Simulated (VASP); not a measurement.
# Fe3W: single point with LDA

Fe3W:

```
Fe W
1.0
     3.63358    0.00000    0.00000
     0.00000    3.63358    0.00000
     0.00000    0.00000    3.63358
Fe W
3 1
Direct
  0.00000 0.50000 0.50000
  0.50000 0.00000 0.44496
  0.50000 0.50000 0.00000
  0.00000 0.00000 0.00000
```

- Program: VASP 6.6.1
- Task: single point
- Functional: LDA
- Potentials or basis: VASP PAW LDA potentials, release 64 (Fe, W_sv)
- Cutoff: 520 eV
- k mesh: 6 × 6 × 6
- Occupations: fermi-dirac, width 0.05 eV
- Spin: collinear spin, ferromagnetic start
- Starting moments: [3.5, 3.5, 3.5, 0.0] μB

| Quantity | Value |
| --- | --- |
| Pressure | -19.6 GPa |
| Largest force | 1.368 eV/Å |
| Net moment | 1.16 μB per cell |
| Site moments | Fe +0.63, +0.27, +0.37; W -0.13 μB |
| Valence electrons inside the program's atomic spheres | Fe 7.43, 7.49, 7.46; W 12.11 |

Forces on the atoms (eV/Å):
```
Fe   0.000  0.000 -0.230
Fe   0.000  0.000  1.368
Fe   0.000  0.000 -0.406
W    0.000  0.000 -0.732
```

Stress tensor (GPa, compression positive):
```
-19.20   0.00   0.00
  0.00 -19.83   0.00
  0.00   0.00 -19.90
```

Levels at points of the mesh, in eV from the Fermi level:
Spin up:
```csv
k point,band 17,band 18,band 19,band 20,band 21,band 22,band 23,band 24
"(0.00, 0.00, 0.00)",0.49,0.84,0.88,0.91,2.22,2.42,3.17,3.21
"(0.50, 0.00, 0.00)",-0.60,-0.53,-0.39,0.20,0.29,0.66,1.16,1.53
"(0.00, 0.50, 0.00)",-0.60,-0.51,-0.41,0.06,0.59,0.65,0.88,1.58
"(0.00, 0.00, 0.50)",-0.60,-0.59,-0.27,0.02,0.55,0.61,0.87,1.62
"(0.50, 0.50, 0.00)",-0.94,-0.92,-0.92,-0.45,-0.15,1.13,1.34,1.54
"(0.00, 0.50, 0.50)",-0.96,-0.81,-0.66,-0.41,-0.10,1.11,1.27,1.38
"(0.50, 0.00, 0.50)",-0.92,-0.84,-0.64,-0.38,-0.27,1.22,1.24,1.37
"(0.50, 0.50, 0.50)",-0.05,0.42,0.55,0.72,0.77,0.77,0.92,2.11
```
Spin down:
| k point | band 15 | band 16 | band 17 | band 18 | band 19 | band 20 | band 21 | band 22 | band 23 | band 24 |
| --- | --- | --- | --- | --- | --- | --- | --- | --- | --- | --- |
| (0.00, 0.00, 0.00) | 0.30 | 0.43 | 0.95 | 1.17 | 1.21 | 1.29 | 2.48 | 2.72 | 3.24 | 3.26 |
| (0.50, 0.00, 0.00) | -0.77 | -0.47 | -0.22 | -0.16 | -0.15 | 0.53 | 0.60 | 0.87 | 1.41 | 1.79 |
| (0.00, 0.50, 0.00) | -0.70 | -0.51 | -0.14 | -0.14 | -0.07 | 0.59 | 0.72 | 0.82 | 1.29 | 1.58 |
| (0.00, 0.00, 0.50) | -1.04 | -0.34 | -0.27 | -0.25 | 0.15 | 0.54 | 0.68 | 0.72 | 1.23 | 1.80 |
| (0.50, 0.50, 0.00) | -1.59 | -1.54 | -0.61 | -0.57 | -0.22 | -0.13 | 0.18 | 1.24 | 1.48 | 1.49 |
| (0.00, 0.50, 0.50) | -1.68 | -1.52 | -0.38 | -0.35 | -0.33 | -0.16 | 0.13 | 1.32 | 1.34 | 1.50 |
| (0.50, 0.00, 0.50) | -1.62 | -1.61 | -0.51 | -0.23 | -0.22 | 0.01 | 0.10 | 1.28 | 1.31 | 1.34 |
| (0.50, 0.50, 0.50) | -1.06 | -1.03 | 0.07 | 0.62 | 0.79 | 0.80 | 0.94 | 1.08 | 1.17 | 2.40 |

Run time: 7.6 min on 1 thread of Intel Xeon 8259CL, on a shared host, peak memory 0.25 GiB.

Caveat: the cell stands under tension; spin-orbit coupling is left out, which moves the levels of the heavy elements; forces of over 1 eV/Å act on the atoms, so gaps and moduli don't describe the material at rest.
